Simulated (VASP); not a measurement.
Runs of VASP 6.6.1 on GaP. The structure is that of space group F-43m (No. 216), or close to it. The cells are those of the table. 

```csv
cell,gap on the mesh (eV),pressure (GPa)
"a = 3.815 Å, angles 60.0°, 2 atoms",1.59,5.3
"a = 3.774 Å, angles 60.0°, 2 atoms",(a),8.7
"a = 3.933 Å, angles 60.0°, 2 atoms",(c),-2.2
"a = 3.855 Å, angles 60.0°, 2 atoms",(b),2.3
"a = 3.971 Å, angles 60.0°, 2 atoms",1.10,-4.0
```

Alike in all rows: task single point; level PBE; potentials or basis VASP PAW PBE potentials, release 64 (Ga_d, P); no spin polarisation; k mesh 8 × 8 × 8; cutoff (eV) 500; smearing gaussian 0.02 eV.

Fill in the values left out.

(a) 1.51; (b) 1.64; (c) 1.33.

Caveats: the cell stands under pressure (at least some runs); the cell stands under tension (at least some runs).

A k mesh can miss the band edges, and the runs leave out spin-orbit coupling on Ga.

Time and hardware: 5 timed runs behind this (PBE single point; inputs of 2 atoms) took 9.7 to 28 s of wall time each (median 16 s), on one MPI rank of Intel Xeon (Emerald Rapids) or Intel Xeon 8481C. Launch command: `mpirun -np 1 vasp_std > vasp.out`. The hosts were shared with other jobs.
